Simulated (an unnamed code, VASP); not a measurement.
Two plane-wave programs on SiC8

```
C Si
1.0
     4.93134    0.00000    0.00000
    -2.46567    4.27066    0.00000
     0.00000    0.00000   17.30003
C Si
8 1
Direct
  0.33333 0.16667 0.23122
  0.33333 0.66667 0.23122
  0.83333 0.16667 0.23122
  0.83333 0.66667 0.23122
  0.16667 0.33333 0.23121
  0.16667 0.83333 0.23121
  0.66667 0.33333 0.23121
  0.66667 0.83333 0.23121
  0.41667 0.50000 0.42197
```

Alike in both runs: task single point; functional PBE; dispersion D3(BJ); k mesh 6 × 6 × 1; occupations gaussian, width 0.1 eV; collinear spin.

|  | VASP | unnamed code |
| --- | --- | --- |
| version | VASP 6.6.1 | unnamed code |
| potentials or method | VASP PAW PBE potentials, release 64 (C, Si) | scalar-relativistic, plane waves, PAW |
| plane-wave cutoff (eV) | 520 | 420 |
| valence electrons in the cell | 36 | 36 |

```tsv
	VASP	unnamed code	unnamed code less VASP
gap on the k mesh at the Fermi level (eV)	none	none	-
rms of the force components (eV/Å)	0.034	0.034	+0.0001
net moment per atom (μB)	0.22	0.22	0.000
size of the moment on the site where the two differ most (μB)	0.55	1.24	+0.693
```

Site moments also hang on the region over which each program counts them. Atom by atom the forces differ by 0.000 eV/Å (rms over components). A gap of «none» marks a metal or a gap that the smearing closes. The unnamed code's warnings: structure snapped to symmetry.

Run times:

|  | VASP | unnamed code |
| --- | --- | --- |
| wall time | not given | 41 s |
| run on | 1 core | 1 thread |
| processor | AMD EPYC 9R45 (Zen 5) | Arm Neoverse V1 |
| launch command | `mpirun -np 1 vasp_std > vasp.out` | `dft run input.yaml --threads 1 --pin off --max-ram 3072MiB --backend cpu --events-out ev --progress --plain --runs-dir out` |

Each time is that of a single run on a host shared with other jobs, which can slow it. A run may also have computed things that aren't shown. The unnamed code was a development build. These times show the scale of the cost.
